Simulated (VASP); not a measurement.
Crystal: Sr4TmSi.

```xyz
6
Lattice="2.9337 1.6938 8.4321 -2.9337 1.6938 8.4321 0.0000 -3.3876 8.4321" Properties=species:S:1:pos:R:3 pbc="T T T"
Sr    0.0000    0.0000   17.8345
Sr    0.0000    0.0000    7.4619
Sr    0.0000    0.0000   22.2282
Sr    0.0000    0.0000    3.0681
Tm    0.0000    0.0000   12.6482
Si    0.0000    0.0000    0.0000
```

The cell was generated, and may not be a known phase.

```yaml
Program: VASP 6.6.1
Task: relaxation of cell and atoms
Functional: PBE
Potentials_or_basis: VASP PAW PBE potentials, release 64 (Sr_sv, Tm_3, Si), 4f in core
Cutoff: 500 eV
k_mesh: 6 × 6 × 6
Occupations: gaussian, width 0.1 eV
Spin: no spin polarisation
```

At the start: pressure 0.0 GPa; volume 41.90 Å³/atom.

Q: How do energy, volume and symmetry change on relaxing?

A: Over 9 steps the energy falls by 3.5 meV/atom; space group R-3m (No. 166, to 0.1 Å) before and after.

Step by step:
```
step  energy change (eV)  largest force (eV/Å)  pressure (GPa)  volume (Å³)
   1              0.0000                0.1318            0.05       251.40
   2             -0.0043                0.1330            0.00       251.87
   3             -0.0124                0.1360           -0.12       253.25
   4             -0.0105                0.1399           -0.34       255.89
   5             -0.0144                0.1359           -0.21       254.34
   6             -0.0181                0.0991           -0.10       252.92
   7             -0.0202                0.0462            0.06       250.94
   8             -0.0202                0.0427            0.07       250.80
   9             -0.0208                0.0198            0.03       251.35
```

Final structure:
```
CELL_PARAMETERS angstrom
2.88918 1.66807 8.69238
-2.88918 1.66807 8.69238
0.00000 -3.33614 8.69238
ATOMIC_POSITIONS crystal
Sr 0.70493 0.70493 0.70493
Sr 0.29507 0.29507 0.29507
Sr 0.88171 0.88171 0.88171
Sr 0.11829 0.11829 0.11829
Tm 0.50000 0.50000 0.50000
Si 0.00000 0.00000 0.00000
```

The PBE cell relaxation behind this (6 atoms in its input) took 39 min (wall time) on one MPI rank of Intel Xeon 6975P-C (Granite Rapids). Launch command: `mpirun -np 1 vasp_std > vasp.out`. The host was shared with other jobs, which can slow a run.
